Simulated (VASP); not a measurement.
# CO2 (I-42d) in VASP: single point with PBE+D3(BJ)

Aim: the single point of CO2 with PBE+D3(BJ).

Everything below comes from runs of VASP 6.6.1. Logs are shortened: lines on timing, memory, paths and dates and some standing lists are left out, and cuts for length are marked.

## Step 1: The cell of the first run

It takes space group I-42d (No. 122, tetragonal). The conventional cell has a = 3.691 Å, b = 3.691 Å, c = 5.920 Å, α = 90.00°, β = 90.00°, γ = 90.00°. Within 1.8 Å of C (site symmetry -4) lie 4 O at 1.38 Å. O (site symmetry 2) has 2 C at 1.38 Å within 1.8 Å.

## Step 2: Single point, PBE+D3(BJ)

Input file INCAR:

```
SYSTEM = CO2
PREC = Accurate
ENCUT = 1340
EDIFF = 1E-6
ISMEAR = 0
SIGMA = 0.01
LREAL = .FALSE.
LASPH = .TRUE.
NELM = 120
ALGO = Normal
ISIF = 2
LWAVE = .FALSE.
LCHARG = .FALSE.
GGA = PE
IVDW = 12
NBANDS = 25
GGA_COMPAT = .FALSE.
```

Input file KPOINTS:

```
regular mesh
0
G
  8 8 8
  0 0 0
```

Input file POSCAR:

```
CO2
1.0
   -1.8454693674      1.8454693674      2.9602255476
    1.8454693674     -1.8454693674      2.9602255476
    1.8454693674      1.8454693674     -2.9602255476
C O
2 4
Direct
    0.0000000000      0.0000000000      0.0000000000
    0.7500000000      0.2500000000      0.5000000000
    0.3750000000      0.3152782137      0.4402782137
    0.6847217863      0.1250000000      1.0597217863
    0.8750000000      0.9347217863      0.5597217863
    0.0652782137      0.6250000000     -0.0597217863
```

Potentials or basis: VASP PAW PBE potentials, release 64 (C_h, O_h).

Command:

```sh
cat potpaw_PBE.64/C_h/POTCAR potpaw_PBE.64/O_h/POTCAR > POTCAR
mpirun -np 1 vasp_std > vasp.out
```

OUTCAR:

```text
SYSTEM = CO2
   PREC = Accurate
   ENCUT = 1340
   EDIFF = 1E-6
   ISMEAR = 0
   LREAL = .FALSE.
   LASPH = .TRUE.
   NELM = 120
   ISIF = 2
   GGA = PE
   IVDW = 12
 IVDW          = 12

 ion  position               nearest neighbor table
   1  0.000  0.000  0.000-   3 1.38   4 1.38   5 1.38   6 1.38
   2  0.750  0.250  0.500-   3 1.38   4 1.38   5 1.38   6 1.38
   3  0.375  0.315  0.440-   1 1.38   2 1.38
   4  0.685  0.125  0.060-   1 1.38   2 1.38
   5  0.875  0.935  0.560-   1 1.38   2 1.38
   6  0.065  0.625  0.940-   1 1.38   2 1.38

  LATTYP: Found a body centered tetragonal cell.
 ALAT       =     3.6909387348
 C/A-ratio  =     1.6040502215

  Lattice vectors:

 A1 = (  -1.8454693674,   1.8454693674,   2.9602255476)
 A2 = (   1.8454693674,  -1.8454693674,   2.9602255476)
 A3 = (   1.8454693674,   1.8454693674,  -2.9602255476)

Analysis of symmetry for initial positions (statically):
=====================================================================
 Subroutine PRICEL returns:
 Original cell was already a primitive cell.

 Routine SETGRP: Setting up the symmetry group for a
 body centered tetragonal supercell.

 Subroutine GETGRP returns: Found  8 space group operations
 (whereof  4 operations were pure point group operations)
 out of a pool of 16 trial point group operations.

The static configuration has the point symmetry S_4 .
 The point group associated with its full space group is D_2d.

Analysis of symmetry for dynamics (positions and initial velocities):
=====================================================================
 Subroutine PRICEL returns:
 Original cell was already a primitive cell.

 Routine SETGRP: Setting up the symmetry group for a
 body centered tetragonal supercell.

 Subroutine GETGRP returns: Found  8 space group operations
 (whereof  4 operations were pure point group operations)
 out of a pool of 16 trial point group operations.

The dynamic configuration has the point symmetry S_4 .
 The point group associated with its full space group is D_2d.

 Subroutine INISYM returns: Found  8 space group operations
 (whereof  4 operations are pure point group operations),
 and found     1 'primitive' translations

----------------------------------------------------------------------------------------

                                     Primitive cell

  volume of cell :      40.3272
[... 98 lines left out ...]
   LREAL  =      F    real-space projection
   EDIFFG = 0.1E-04   stopping-criterion for IOM
   NSW    =      0    number of steps for IOM
   IBRION =     -1    ionic relax: 0-MD 1-quasi-New 2-CG
   NFREE  =      0    steps in history (QN), initial steepest desc. (CG)
   ISIF   =      2    stress and relaxation
   ISYM   =      2    0-nonsym 1-usesym 2-fastsym
   POTIM  = 0.5000    time-step for ionic-motion
   TEBEG  =    0.0;   TEEND  =   0.0 temperature during run
   PSTRESS=    0.0 pullay stress
   NELECT =      32.0000    total number of electrons
   NUPDOWN=      -1.0000    fix difference up-down
   EMIN   =  10.00;   EMAX   =-10.00  energy-range for DOS
   EFERMI =   0.00;   METHOD = LEGACY
   ISMEAR =     0;   SIGMA  =   0.01  broadening in eV -4-tet -1-fermi 0-gaus
   EFERMI_NEDOS =   21; number of points for ismear=-14 and -15
   IALGO  =     38    algorithm
   IMIX   =      4    mixing-type and parameters
     AMIX     =   0.40;   BMIX     =  1.00
     AMIX_MAG =   1.60;   BMIX_MAG =  1.00
  volume/ion in A,a.u.               =       6.72        45.36
  Fermi-wavevector in a.u.,A,eV,Ry     =   1.515626  2.864118 31.254238  2.297122
  Thomas-Fermi vector in A             =   2.625124
   LORBIT       =      0    0 simple, 1 ext, 2 COOP (PROOUT), +10 PAW based schemes
   GGA     = PE    functional components
   LHFCALC =     F    Hartree Fock is set to
   AEXX    =    0.0000 exact exchange contribution
   IVDW    =    12    specifies the selected vdW correction
   LEPSILON=     F    determine dielectric tensor
   LRPA    =     F    only Hartree local field effects (RPA)
 non-spin polarized calculation
 Gauss-broadening in eV      SIGMA  =   0.01
  energy-cutoff  :     1340.00
  volume of cell :       40.33
 maximum number of plane-waves:      4538
   NGX = 23   NGY = 23   NGZ = 23

 number of electron      32.0000000 magnetization

 Free energy of the ion-electron system (eV)
  ---------------------------------------------------
  ext. energy  EPLUGINS =         0.00000000
  ---------------------------------------------------
  free energy    TOTEN  =       -43.17492444 eV

  energy without entropy =      -43.17492444  energy(sigma->0) =      -43.17492444

 E-fermi :   5.1588     XC(G=0): -12.0764

 val. band max:        5.0440839445   @ k =  -0.3750   0.3750   0.3750
 cond. band min:      12.7409667096   @ k =   0.0000   0.0000   0.0000
 fundamental gap:      7.6968827651
 Fermi energy:         5.1587856019

 k-point     1 :       0.0000    0.0000    0.0000
  band No.  band energies     occupation
      1     -19.9759      2.00000
      2     -14.2401      2.00000
      3     -14.2401      2.00000
      4     -13.5891      2.00000
      5      -9.5535      2.00000
      6      -5.0211      2.00000
[... 661 lines left out ...]
     24      19.8959      0.00000
     25      22.0604      0.00000

 [... further k-points ...]

------------------------ aborting loop because EDIFF is reached ----------------------------------------

 Edisp (eV)   -0.70963

 E8    (eV) :    -0.1824

  FORCE on cell =-STRESS in cart. coord.  units (eV):
  Direction    XX          YY          ZZ          XY          YZ          ZX
  --------------------------------------------------------------------------------------
  -------------------------------------------------------------------------------------
  Total       6.21826     6.21826     6.21100     0.00000    -0.00000     0.00000
  in kB     247.04792   247.04792   246.75926     0.00000    -0.00000     0.00000
  external pressure =      246.95 kB  Pullay stress =        0.00 kB

 VOLUME and BASIS-vectors are now :
 -----------------------------------------------------------------------------
  energy-cutoff  :     1340.00
  volume of cell :       40.33
      direct lattice vectors                 reciprocal lattice vectors
    -1.845469367  1.845469367  2.960225548     0.000000000  0.270933785  0.168906049
     1.845469367 -1.845469367  2.960225548     0.270933785  0.000000000  0.168906049
     1.845469367  1.845469367 -2.960225548     0.270933785  0.270933785  0.000000000

 POSITION                                       TOTAL-FORCE (eV/Angst)
 -----------------------------------------------------------------------------------
      0.00000      0.00000      0.00000         0.000000      0.000000      0.000000
     -0.00000      1.84547      1.48011         0.000000     -0.000000      0.000000
      0.70231      0.92273      0.74006         0.008707     -0.000000      0.000000
     -0.92273      1.14316      2.22017         0.000000     -0.008707      0.000000
      1.14316      0.92273      3.70028        -0.008707      0.000000      0.000000
      2.76820      0.70231     -0.74006        -0.000000      0.008707      0.000000
 -----------------------------------------------------------------------------------
    total drift:                               -0.000000     -0.000000     -0.000000

  FREE ENERGIE OF THE ION-ELECTRON SYSTEM (eV)
  ---------------------------------------------------
  free  energy   TOTEN  =       -43.8845547144 eV

  energy  without entropy=      -43.8845547144  energy(sigma->0) =      -43.88455471
```

OSZICAR:

```text
N       E                     dE             d eps       ncg     rms          rms(c)
DAV:   1     0.324172044142E+03    0.32417E+03   -0.32611E+04  2950   0.274E+03
DAV:   2    -0.227656277936E+02   -0.34694E+03   -0.32396E+03  4134   0.449E+02
DAV:   3    -0.457727136433E+02   -0.23007E+02   -0.22751E+02  3980   0.113E+02
DAV:   4    -0.460517784746E+02   -0.27906E+00   -0.27822E+00  3667   0.133E+01
DAV:   5    -0.460565890354E+02   -0.48106E-02   -0.48051E-02  3932   0.169E+00    0.129E+01
DAV:   6    -0.432049146086E+02    0.28517E+01   -0.55093E+00  3809   0.199E+01    0.494E+00
DAV:   7    -0.431840878828E+02    0.20827E-01   -0.76307E-01  3762   0.649E+00    0.281E+00
DAV:   8    -0.431782869034E+02    0.58010E-02   -0.62741E-02  3767   0.275E+00    0.488E-01
DAV:   9    -0.431746680117E+02    0.36189E-02   -0.10287E-02  3739   0.110E+00    0.180E-01
DAV:  10    -0.431749437780E+02   -0.27577E-03   -0.20720E-03  3964   0.381E-01    0.645E-02
DAV:  11    -0.431749200100E+02    0.23768E-04   -0.21227E-04  3744   0.132E-01    0.173E-02
DAV:  12    -0.431749242300E+02   -0.42201E-05   -0.31389E-05  3679   0.509E-02    0.396E-03
DAV:  13    -0.431749244434E+02   -0.21338E-06   -0.85304E-07  2657   0.880E-03
   1 F= -.43884555E+02 E0= -.43884555E+02  d E =-.320916E-61
```

stdout:

```text
POSCAR found type information on POSCAR C O
 POSCAR found :  2 types and       6 ions
 scaLAPACK will be used
 LDA part: xc-table for (Slater+PW92), standard interpolation
 POSCAR, INCAR and KPOINTS ok, starting setup
 FFT: planning ... GRIDC
 FFT: planning ... GRID_SOFT
 FFT: planning ... GRID
 WAVECAR not read
 entering main loop
```

It took 6.2 min on 1 thread of Intel Xeon Platinum 8375C at 2.90GHz (Ice Lake), shared host; peak memory 0.41 GiB.

What came out:

- Free energy: -43.8846 eV
- Pressure: 24.7 GPa
- Largest force: 0.009 eV/Å
- Band gap on the k mesh: 7.70 eV (least direct gap 7.96 eV)
- Dispersion energy per atom: -0.118 eV

Forces in eV/Å, atoms in the order of the input:
```
C    0.000  0.000  0.000
C    0.000  0.000  0.000
O    0.009  0.000  0.000
O    0.000 -0.009  0.000
O   -0.009  0.000  0.000
O    0.000  0.009  0.000
```

Levels at points of the mesh, in eV from the valence-band top:
```csv
k point,band 14,band 15,band 16,band 17,band 18,band 19
"(0.00, 0.00, 0.00)",-0.64,-0.64,-0.26,7.70,10.19,10.19
"(0.50, 0.00, 0.00)",-1.52,-0.41,-0.06,8.96,10.32,10.76
"(0.50, 0.50, 0.00)",-0.73,-0.49,-0.49,9.83,9.83,10.65
"(0.50, 0.50, 0.50)",-3.00,-0.15,-0.15,8.90,8.90,11.24
```

Caveat: the cell stands under pressure.
